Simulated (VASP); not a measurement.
# PC5 (F-43m) in VASP: notebook

PC5 is run at these levels: PBE; tasks: single point, relaxation of cell and atoms.

Everything below comes from runs of VASP 6.6.1. Logs are shortened: lines on timing, memory, paths and dates and some standing lists are left out, and cuts for length are marked.

## 1. The cell of the first run

The structure is cubic, space group F-43m (No. 216). The conventional cell has a = 6.063 Å, b = 6.063 Å, c = 6.063 Å, α = 90.00°, β = 90.00°, γ = 90.00°. Within 3.4 Å of P (site symmetry -43m) lie 16 C at 2.60 to 2.63 Å. Within 3.3 Å of C (site symmetry -43m) lie 12 C at 2.48 Å and 4 P at 2.63 Å. Within 2.1 Å of C (site symmetry 3m) lie 3 C at 1.57 Å.

The cell was generated, and may not be a known phase.

## 2. Single point, PBE

Input file INCAR:

```
SYSTEM = PC5
PREC = Accurate
ENCUT = 520
EDIFF = 1E-6
ISMEAR = 0
SIGMA = 0.1
LREAL = .FALSE.
LASPH = .TRUE.
NELM = 80
ALGO = Normal
ISIF = 2
LWAVE = .FALSE.
LCHARG = .FALSE.
GGA = PE
NBANDS = 22
```

Input file KPOINTS:

```
Automatic mesh
0
G
  10 10 10
  0 0 0
```

Input file POSCAR:

```
PC5
1.0
    0.0000000000      3.0315199696      3.0315199696
    3.0315199696      0.0000000000      3.0315199696
    3.0315199696      3.0315199696      0.0000000000
P C
1 5
Direct
    0.0000000000      0.0000000000      0.0000000000
    0.2500000000      0.2500000000      0.2500000000
    0.5916031053      0.5916031053      0.2251906841
    0.5916031053      0.2251906841      0.5916031053
    0.2251906841      0.5916031053      0.5916031053
    0.5916031053      0.5916031053      0.5916031053
```

Potentials or basis: VASP PAW PBE potentials, release 64 (P, C).

Run with:

```sh
$ cat potpaw_PBE.64/P/POTCAR potpaw_PBE.64/C/POTCAR > POTCAR
$ mpirun -np 1 vasp_std > vasp.out
```

OUTCAR:

```text
SYSTEM = PC5
   PREC = Accurate
   ENCUT = 520
   EDIFF = 1E-6
   ISMEAR = 0
   LREAL = .FALSE.
   LASPH = .TRUE.
   NELM = 80
   ISIF = 2
   GGA = PE

 ion  position               nearest neighbor table
   1  0.000  0.000  0.000-
   2  0.250  0.250  0.250-
   3  0.592  0.592  0.225-   4 1.57   5 1.57   6 1.57
   4  0.592  0.225  0.592-   3 1.57   5 1.57   6 1.57
   5  0.225  0.592  0.592-   3 1.57   4 1.57   6 1.57
   6  0.592  0.592  0.592-   3 1.57   4 1.57   5 1.57

  LATTYP: Found a face centered cubic cell.
 ALAT       =     6.0630399392

  Lattice vectors:

 A1 = (   0.0000000000,   3.0315199696,   3.0315199696)
 A2 = (   3.0315199696,   0.0000000000,   3.0315199696)
 A3 = (   3.0315199696,   3.0315199696,   0.0000000000)

Analysis of symmetry for initial positions (statically):
=====================================================================
 Subroutine PRICEL returns:
 Original cell was already a primitive cell.

 Routine SETGRP: Setting up the symmetry group for a
 face centered cubic supercell.

 Subroutine GETGRP returns: Found 24 space group operations
 (whereof 24 operations were pure point group operations)
 out of a pool of 48 trial point group operations.

The static configuration has the point symmetry T_d .

Analysis of symmetry for dynamics (positions and initial velocities):
=====================================================================
 Subroutine PRICEL returns:
 Original cell was already a primitive cell.

 Routine SETGRP: Setting up the symmetry group for a
 face centered cubic supercell.

 Subroutine GETGRP returns: Found 24 space group operations
 (whereof 24 operations were pure point group operations)
 out of a pool of 48 trial point group operations.

The dynamic configuration has the point symmetry T_d .

 Subroutine INISYM returns: Found 24 space group operations
 (whereof 24 operations are pure point group operations),
 and found     1 'primitive' translations

----------------------------------------------------------------------------------------

                                     Primitive cell

  volume of cell :      55.7200

  direct lattice vectors                    reciprocal lattice vectors
     0.000000000  3.031519970  3.031519970    -0.164933764  0.164933764  0.164933764
     3.031519970  0.000000000  3.031519970     0.164933764 -0.164933764  0.164933764
     3.031519970  3.031519970  0.000000000     0.164933764  0.164933764 -0.164933764

  length of vectors
     4.287216656  4.287216656  4.287216656     0.285673660  0.285673660  0.285673660

  position of ions in fractional coordinates (direct lattice)
     0.000000000  0.000000000  0.000000000
     0.250000000  0.250000000  0.250000000
     0.591603105  0.591603105  0.225190684
     0.591603105  0.225190684  0.591603105
     0.225190684  0.591603105  0.591603105
     0.591603105  0.591603105  0.591603105

  ion indices of the primitive-cell ions
   primitive index   ion index
                 1           1
                 2           2
                 3           3
                 4           4
                 5           5
                 6           6

----------------------------------------------------------------------------------------

 KPOINTS: Automatic mesh

Automatic generation of k-mesh.
 Grid dimensions read from file:
 generate k-points for:   10   10   10

 Generating k-lattice:

  Cartesian coordinates                     Fractional coordinates (reciprocal lattice)
    -0.016493376  0.016493376  0.016493376     0.100000000  0.000000000  0.000000000
     0.016493376 -0.016493376  0.016493376     0.000000000  0.100000000  0.000000000
     0.016493376  0.016493376 -0.016493376     0.000000000  0.000000000  0.100000000

  Length of vectors
     0.028567366  0.028567366  0.028567366

  Shift w.r.t. Gamma in fractional coordinates (k-lattice)
     0.000000000  0.000000000  0.000000000

 Subroutine IBZKPT returns following result:
 ===========================================

 Found     47 irreducible k-points:

 Following reciprocal coordinates:
            Coordinates               Weight
  0.000000  0.000000  0.000000      1.000000
  0.100000  0.000000  0.000000      8.000000
  0.200000  0.000000  0.000000      8.000000
  0.300000  0.000000  0.000000      8.000000
  0.400000  0.000000  0.000000      8.000000
  0.500000  0.000000  0.000000      4.000000
[... 16 lines left out ...]
  0.300000  0.300000  0.000000      6.000000
  0.400000  0.300000  0.000000     24.000000
 [... further k-points ...]
   k-points           NKPTS =     47   k-points in BZ     NKDIM =     47   number of bands    NBANDS=     22
   number of dos      NEDOS =    301   number of ions     NIONS =      6
   total plane-waves  NPLWV =  32768
   dimension x,y,z NGX =    32 NGY =   32 NGZ =   32
   dimension x,y,z NGXF=    64 NGYF=   64 NGZF=   64
   ions per type =               1   5
   NGX,Y,Z   is equivalent  to a cutoff of  12.41, 12.41, 12.41 a.u.
   NGXF,Y,Z  is equivalent  to a cutoff of  24.82, 24.82, 24.82 a.u.
 SYSTEM =  PC5
   PREC   = accura    normal or accurate (medium, high low for compatibility)
   ISTART =      0    job   : 0-new  1-cont  2-samecut
   ICHARG =      2    charge: 1-file 2-atom 10-const
   ISPIN  =      1    spin polarized calculation?
   LNONCOLLINEAR =      F non collinear calculations
   LSORBIT =      F    spin-orbit coupling
   LASPH  =      T    aspherical Exc in radial PAW
   ENCUT  =  520.0 eV  38.22 Ry    6.18 a.u.   7.97  7.97  7.97*2*pi/ulx,y,z
   NELM   =     80;   NELMIN=  2; NELMDL= -5     # of ELM steps
   EDIFF  = 0.1E-05   stopping-criterion for ELM
   LREAL  =      F    real-space projection
   EDIFFG = 0.1E-04   stopping-criterion for IOM
   NSW    =      0    number of steps for IOM
   IBRION =     -1    ionic relax: 0-MD 1-quasi-New 2-CG
   NFREE  =      0    steps in history (QN), initial steepest desc. (CG)
   ISIF   =      2    stress and relaxation
   ISYM   =      2    0-nonsym 1-usesym 2-fastsym
   POTIM  = 0.5000    time-step for ionic-motion
   TEBEG  =    0.0;   TEEND  =   0.0 temperature during run
   PSTRESS=    0.0 pullay stress
   NELECT =      25.0000    total number of electrons
   NUPDOWN=      -1.0000    fix difference up-down
   EMIN   =  10.00;   EMAX   =-10.00  energy-range for DOS
   EFERMI =   0.00;   METHOD = LEGACY
   ISMEAR =     0;   SIGMA  =   0.10  broadening in eV -4-tet -1-fermi 0-gaus
   EFERMI_NEDOS =   21; number of points for ismear=-14 and -15
   IALGO  =     38    algorithm
   IMIX   =      4    mixing-type and parameters
     AMIX     =   0.40;   BMIX     =  1.00
     AMIX_MAG =   1.60;   BMIX_MAG =  1.00
  volume/ion in A,a.u.               =       9.29        62.67
  Fermi-wavevector in a.u.,A,eV,Ry     =   1.253289  2.368372 21.371109  1.570732
  Thomas-Fermi vector in A             =   2.387148
   LORBIT       =      0    0 simple, 1 ext, 2 COOP (PROOUT), +10 PAW based schemes
   GGA     = PE    functional components
   LHFCALC =     F    Hartree Fock is set to
   AEXX    =    0.0000 exact exchange contribution
   IVDW    =     0    specifies the selected vdW correction
   LEPSILON=     F    determine dielectric tensor
   LRPA    =     F    only Hartree local field effects (RPA)
 non-spin polarized calculation
 Gauss-broadening in eV      SIGMA  =   0.10
  energy-cutoff  :      520.00
  volume of cell :       55.72
 maximum number of plane-waves:      1524
   NGX = 15   NGY = 15   NGZ = 15

 number of electron      25.0000000 magnetization

 Free energy of the ion-electron system (eV)
  ---------------------------------------------------
  ext. energy  EPLUGINS =         0.00000000
  ---------------------------------------------------
  free energy    TOTEN  =       -30.98694491 eV

  energy without entropy =      -30.96941195  energy(sigma->0) =      -30.97817843

 E-fermi :   6.3625     XC(G=0): -11.6529

 val. band max:        6.3567056045   @ k =  -0.4000   0.5000   0.1000
 cond. band min:       6.3821734264   @ k =  -0.4000   0.4000   0.1000
 fundamental gap:      0.0254678219
 Fermi energy:         6.3624697580

 k-point     1 :       0.0000    0.0000    0.0000
  band No.  band energies     occupation
      1     -14.2116      2.00000
      2      -6.1060      2.00000
      3      -2.5966      2.00000
      4      -2.5966      2.00000
      5      -2.5966      2.00000
      6      -0.5500      2.00000
[... 14 lines left out ...]
     21      14.6582      0.00000
     22      18.5069      0.00000

 k-point     2 :       0.1000    0.0000    0.0000
  band No.  band energies     occupation
      1     -14.1823      2.00000
      2      -6.2142      2.00000
      3      -2.6227      2.00000
      4      -2.6227      2.00000
      5      -2.5415      2.00000
      6      -0.7625      2.00000
[... 14 lines left out ...]
     21      14.6701      0.00000
     22      18.1721      0.00000

 k-point     3 :       0.2000    0.0000    0.0000
  band No.  band energies     occupation
      1     -14.1033      2.00000
      2      -6.4780      2.00000
      3      -2.6851      2.00000
      4      -2.6851      2.00000
      5      -2.5879      2.00000
      6      -0.9149      2.00000
[... 14 lines left out ...]
     21      14.7014      0.00000
     22      17.3732      0.00000

 k-point     4 :       0.3000    0.0000    0.0000
  band No.  band energies     occupation
      1     -14.0007      2.00000
      2      -6.7798      2.00000
      3      -2.8820      2.00000
      4      -2.7520      2.00000
      5      -2.7520      2.00000
      6      -0.7061      2.00000
[... 14 lines left out ...]
     21      14.7406      0.00000
     22      16.5099      0.00000

 k-point     5 :       0.4000    0.0000    0.0000
  band No.  band energies     occupation
      1     -13.9132      2.00000
      2      -7.0131      2.00000
      3      -3.1582      2.00000
      4      -2.7986      2.00000
      5      -2.7986      2.00000
      6      -0.5193      2.00000
[... 14 lines left out ...]
     21      14.7730      0.00000
     22      15.9972      0.00000

 k-point     6 :       0.5000    0.0000    0.0000
  band No.  band energies     occupation
      1     -13.8787      2.00000
      2      -7.1008      2.00000
      3      -3.2610      2.00000
      4      -2.8149      2.00000
      5      -2.8149      2.00000
      6      -0.4805      2.00000
[... 14 lines left out ...]
     21      14.7853      0.00000
     22      15.9200      0.00000

 k-point     7 :       0.1000    0.1000    0.0000
  band No.  band energies     occupation
      1     -14.1726      2.00000
      2      -6.2367      2.00000
      3      -2.7392      2.00000
      4      -2.7392      2.00000
      5      -2.2937      2.00000
      6      -0.8961      2.00000
[... 324 lines left out ...]
      6      -0.7696      2.00000
[... 14 lines left out ...]
     21      14.1979      0.00000
     22      16.2093      0.00000

 k-point    21 :      -0.3000    0.2000    0.0000
  band No.  band energies     occupation
      1     -13.8885      2.00000
      2      -6.7617      2.00000
      3      -4.4343      2.00000
      4      -2.8572      2.00000
      5      -1.9613      2.00000
      6      -0.9344      2.00000
[... 14 lines left out ...]
     21      14.1937      0.00000
     22      16.1344      0.00000

 k-point    22 :      -0.2000    0.2000    0.0000
  band No.  band energies     occupation
      1     -13.9684      2.00000
      2      -6.6997      2.00000
      3      -3.9765      2.00000
      4      -2.6772      2.00000
      5      -1.7075      2.00000
      6      -1.2843      2.00000
[... 14 lines left out ...]
     21      14.2449      0.00000
     22      16.3999      0.00000

 k-point    23 :       0.3000    0.3000    0.0000
  band No.  band energies     occupation
      1     -13.9407      2.00000
      2      -6.5187      2.00000
      3      -3.4102      2.00000
      4      -3.4102      2.00000
      5      -3.0910      2.00000
      6      -1.1970      2.00000
[... 14 lines left out ...]
     21      13.7782      0.00000
     22      16.1713      0.00000

 k-point    24 :       0.4000    0.3000    0.0000
  band No.  band energies     occupation
      1     -13.8762      2.00000
      2      -6.4862      2.00000
      3      -4.1068      2.00000
      4      -3.5061      2.00000
      5      -3.0972      2.00000
      6      -1.0918      2.00000
[... 14 lines left out ...]
     21      13.6906      0.00000
     22      16.0673      0.00000

 [... further k-points ...]

------------------------ aborting loop because EDIFF is reached ----------------------------------------

  FORCE on cell =-STRESS in cart. coord.  units (eV):
  Direction    XX          YY          ZZ          XY          YZ          ZX
  --------------------------------------------------------------------------------------
  -------------------------------------------------------------------------------------
  Total        0.1281908      0.1281908      0.1281908     -0.0000000     -0.0000000      0.0000000
  in kB        3.6860059      3.6860059      3.6860059     -0.0000000     -0.0000000      0.0000000
  external PRESSURE =       3.6860059 kB  Pullay stress =       0.0000000 kB

 VOLUME and BASIS-vectors are now :
 -----------------------------------------------------------------------------
  energy-cutoff  :      520.00
  volume of cell :       55.72
      direct lattice vectors                 reciprocal lattice vectors
     0.000000000  3.031519970  3.031519970    -0.164933764  0.164933764  0.164933764
     3.031519970  0.000000000  3.031519970     0.164933764 -0.164933764  0.164933764
     3.031519970  3.031519970  0.000000000     0.164933764  0.164933764 -0.164933764

 POSITION                                       TOTAL-FORCE (eV/Angst)
 -----------------------------------------------------------------------------------
      0.00000      0.00000      0.00000        -0.000000     -0.000000     -0.000000
      1.51576      1.51576      1.51576        -0.000000     -0.000000     -0.000000
      2.47613      2.47613      3.58691        -0.073253     -0.073253      0.073253
      2.47613      3.58691      2.47613        -0.073253      0.073253     -0.073253
      3.58691      2.47613      2.47613         0.073253     -0.073253     -0.073253
      3.58691      3.58691      3.58691         0.073253      0.073253      0.073253
 -----------------------------------------------------------------------------------
    total drift:                               -0.000000     -0.000000     -0.000000

  FREE ENERGIE OF THE ION-ELECTRON SYSTEM (eV)
  ---------------------------------------------------
  free  energy   TOTEN  =       -30.9869449137 eV

  energy  without entropy=      -30.9694119527  energy(sigma->0) =      -30.97817843
```

Wall time 72 s (1 thread of AMD EPYC 7R43 (Zen 3), shared host); peak memory 0.15 GiB.

What came out:

```
Free energy            : -30.9869 eV
Pressure               : 0.4 GPa
Largest force          : 0.127 eV/Å
Band gap on the k mesh : zero (an odd number of electrons rules out a gap without spin polarisation)
```

Forces in eV/Å, atoms in the order of the input:
```
P    0.000  0.000  0.000
C    0.000  0.000  0.000
C   -0.073 -0.073  0.073
C   -0.073  0.073 -0.073
C    0.073 -0.073 -0.073
C    0.073  0.073  0.073
```

Caveat: an odd number of electrons without spin polarisation forces a metal; a magnetic or distorted state may lie lower.

(Part 1 of 3 ends here.)

The gap in the log of VASP goes by the Fermi energy; the results here count the filled bands.